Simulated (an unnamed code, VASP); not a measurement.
Pt: VASP beside the unnamed code

```xyz
2
Lattice="2.7252 -0.1090 0.0000 -1.4570 2.4146 0.0000 0.0000 0.0000 5.2247" Properties=species:S:1:pos:R:3 pbc="T T T"
Pt    1.3311    0.7322    3.9185
Pt   -0.0629    1.5734    1.3062
```

Change from the starting cell: engineering shear strain xy -0.0800, normal strain along z +0.1100.

Alike in both runs: task single point; functional PBEsol; k mesh 18 × 18 × 10; occupations gaussian, width 0.15 eV; no spin polarisation.

|  | VASP | unnamed code |
| --- | --- | --- |
| version | VASP 6.6.1 | unnamed code |
| potentials or method | VASP PAW PBE potentials, release 64 (Pt) | scalar-relativistic, plane waves, PAW |
| plane-wave cutoff (eV) | 520 | 420 |
| valence electrons in the cell | 20 | 36 |

|  | VASP | unnamed code | unnamed code less VASP |
| --- | --- | --- | --- |
| gap on the k mesh at the Fermi level (eV) | none | none | - |
| pressure (GPa) | -15.9 | -15.6 | +0.36 |
| traceless stress, the component that is largest in VASP (GPa) | 10.45 | 10.56 | +0.113 |
| rms of the force components (eV/Å) | 0.036 | 0.036 | -0.0001 |

VASP's potentials were made for PBE, not for PBEsol. Atom by atom the forces differ by 0.000 eV/Å (rms over components). A gap of «none» marks a metal or a gap that the smearing closes. VASP's potentials hold 20 valence electrons a cell and the unnamed code's 36, so a difference there can come from the potentials and not from the codes.

Spin-orbit coupling is off throughout.

Cost of the runs:

- unnamed code: 49 s of wall time on 1 thread of an Arm Neoverse N1, started by `dft run input.yaml --threads 1 --pin off --max-ram 2048MiB --backend cpu --events-out ev --progress --plain --runs-dir out`.

Each time is that of a single run on a shared host, so it is rough. A run may also have computed things that aren't shown. The unnamed code was a development build.
